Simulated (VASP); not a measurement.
B4Sb3P:

```xyz
8
Lattice="3.5043 0.0000 0.0000 0.0000 3.5043 0.0000 0.0000 0.0000 9.9117" Properties=species:S:1:pos:R:3 pbc="T T T"
P     0.0000    0.0000    0.0000
B     0.0000    1.7522    8.6728
B     1.7522    0.0000    6.1948
B     0.0000    1.7522    3.7169
B     1.7522    0.0000    1.2390
Sb    1.7522    1.7522    7.4338
Sb    0.0000    0.0000    4.9559
Sb    1.7522    1.7522    2.4779
```

* Program: VASP 6.6.1
* Task: relaxation of cell and atoms
* Functional: PBE
* Potentials or basis: VASP PAW PBE potentials, release 64 (P, B, Sb)
* Cutoff: 500 eV
* k mesh: 6 × 6 × 2
* Occupations: fermi-dirac, width 0.02 eV
* Spin: no spin polarisation

At the start: pressure 14.8 GPa; volume 15.21 Å³/atom.

Where does the relaxation end?

Over 17 steps the energy falls by 150.0 meV/atom and the volume is 16.59 Å³/atom (+9.1 %); space group P-4m2 (No. 115, to 0.1 Å) before and after.

Step by step:
| step | energy change (eV) | largest force (eV/Å) | pressure (GPa) | volume (Å³) |
| --- | --- | --- | --- | --- |
| 1 | 0.0000 | 3.0971 | 14.85 | 121.72 |
| 2 | -0.5885 | 0.8517 | -9.09 | 148.28 |
| 3 | -0.9216 | 0.9864 | -2.24 | 137.25 |
| 4 | -0.9217 | 1.0193 | -1.99 | 136.93 |
| 5 | -1.0839 | 0.5637 | -0.94 | 134.79 |
| 6 | -1.1660 | 0.6033 | 0.81 | 131.90 |
| 7 | -1.1964 | 0.1584 | -0.32 | 133.08 |
| 8 | -1.1970 | 0.1630 | -0.49 | 133.27 |
| 9 | -1.1988 | 0.0572 | 0.43 | 132.23 |
| 10 | -1.1996 | 0.0339 | 0.10 | 132.60 |
| 11 | -1.1997 | 0.0151 | -0.03 | 132.77 |
| 12 | -1.1997 | 0.0147 | -0.02 | 132.76 |
| 13 | -1.1997 | 0.0084 | 0.01 | 132.73 |
| 14 | -1.1997 | 0.0090 | 0.01 | 132.72 |
| 15 | -1.1997 | 0.0102 | 0.03 | 132.71 |
| 16 | -1.1997 | 0.0093 | 0.02 | 132.72 |
| 17 | -1.1997 | 0.0015 | 0.00 | 132.75 |

Final structure:
```
CELL_PARAMETERS angstrom
3.60085 0.00000 0.00000
0.00000 3.60085 0.00000
0.00000 0.00000 10.23823
ATOMIC_POSITIONS crystal
P 0.00000 0.00000 0.00000
B 0.00000 0.50000 0.89719
B 0.50000 0.00000 0.63164
B 0.00000 0.50000 0.36836
B 0.50000 0.00000 0.10281
Sb 0.50000 0.50000 0.76302
Sb 0.00000 0.00000 0.50000
Sb 0.50000 0.50000 0.23698
```

The PBE cell relaxation behind this (8 atoms in its input) took 7.3 min (wall time) on one MPI rank of Intel Xeon Platinum 8259CL (Skylake/Cascade Lake). The command was `mpirun -np 1 vasp_std > vasp.out`. The host was shared, so the time is rough.
